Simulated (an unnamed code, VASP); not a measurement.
**NiO2 in VASP and in the unnamed code**

Contents of INCAR:

```
  ALGO = Normal
  DIPOL = 0.5 0.5 0.366
  EDIFF = 1E-6
  ENCUT = 520
  GGA = PE
  GGA_COMPAT = False
  IDIPOL = 3
  ISIF = 2
  ISMEAR = 0
  IVDW = 12
  LASPH = True
  LCHARG = False
  LDIPOL = True
  LREAL = False
  LWAVE = False
  NBANDS = 31
  NELM = 120
  NELMDL = -8
  PREC = Accurate
  SIGMA = 0.05
```

Contents of KPOINTS:

```
k-points
0
Gamma
  12 12 1
```

File POSCAR:

```
NiO2
1.0
    2.8111734025      0.0000000000      0.0000000000
   -1.4055867013      2.4345350049      0.0000000000
    0.0000000000      0.0000000000     21.2823653132
O Ni
4 2
Direct
    0.9966341165      0.9932682330      0.2114426632
    0.6632971767      0.3265943535      0.3003041515
    0.8299638434      0.6599276868      0.4318684752
    0.4966269037     -0.0067461926      0.5207299635
    0.3299656466      0.6599312932      0.2558734073
    0.1632953735      0.3265907471      0.4762992194
```

Input for the unnamed code:

```yaml
crystal:
  lattice:
    - [2.8111734025, 0.0, 0.0]
    - [-1.4055867013, 2.4345350049, 0.0]
    - [0.0, 0.0, 21.2823653132]
  atoms:
    - { symbol: O, position: [0.9966341165, 0.993268233, 0.2114426632] }
    - { symbol: Ni, position: [0.3299656466, 0.6599312932, 0.2558734073] }
    - { symbol: O, position: [0.6632971767, 0.3265943535, 0.3003041515] }
    - { symbol: O, position: [0.8299638434, 0.6599276868, 0.4318684752] }
    - { symbol: Ni, position: [0.1632953735, 0.3265907471, 0.4762992194] }
    - { symbol: O, position: [0.4966269037, -0.0067461926, 0.5207299635] }
basis:
  ecutwfc: 420
kpoints:
  mp_grid: { grid: [12, 12, 1] }
hamiltonian:
  xc: pbe
  dispersion: d3bj
scf:
  occupations: { method: gaussian, width: 0.05 }
output:
  forces: true
  eigenvalues: true
efield:
  axis: 3
  dipole_correction: true
  ramp_width: 0.04
```

Alike in both runs: task single point; functional PBE; dispersion D3(BJ); k mesh 12 × 12 × 1; occupations gaussian, width 0.05 eV; no spin polarisation.

|  | VASP | unnamed code |
| --- | --- | --- |
| version | VASP 6.6.1 | unnamed code |
| potentials or method | VASP PAW PBE potentials, release 64 (O, Ni) | scalar-relativistic, plane waves, PAW |
| plane-wave cutoff (eV) | 520 | 420 |
| valence electrons in the cell | 44 | 60 |

The unnamed code gave:

```
gap on the k mesh at the Fermi level (eV) : 1.11
least direct gap on the mesh (eV)         : 1.34
rms of the force components (eV/Å)        : 0.021
```

**Question.** Estimate VASP's values.

**Answer.** gap on the k mesh at the Fermi level (eV): 1.08; least direct gap on the mesh (eV): 1.31; rms of the force components (eV/Å): 0.031.

VASP's potentials hold 44 valence electrons a cell and the unnamed code's 60, so a difference there can come from the potentials and not from the codes.

How long it took:

- unnamed code: 30 s of wall time on 1 thread of an AMD EPYC 7R43 (Zen 3), started by `dft run input.yaml --threads 1 --pin off --max-ram 3072MiB --backend cpu --events-out ev --progress --plain --runs-dir out`.

Each run was timed once on a shared host, so it is rough. A time includes anything else that the run computed. The unnamed code was a development build.
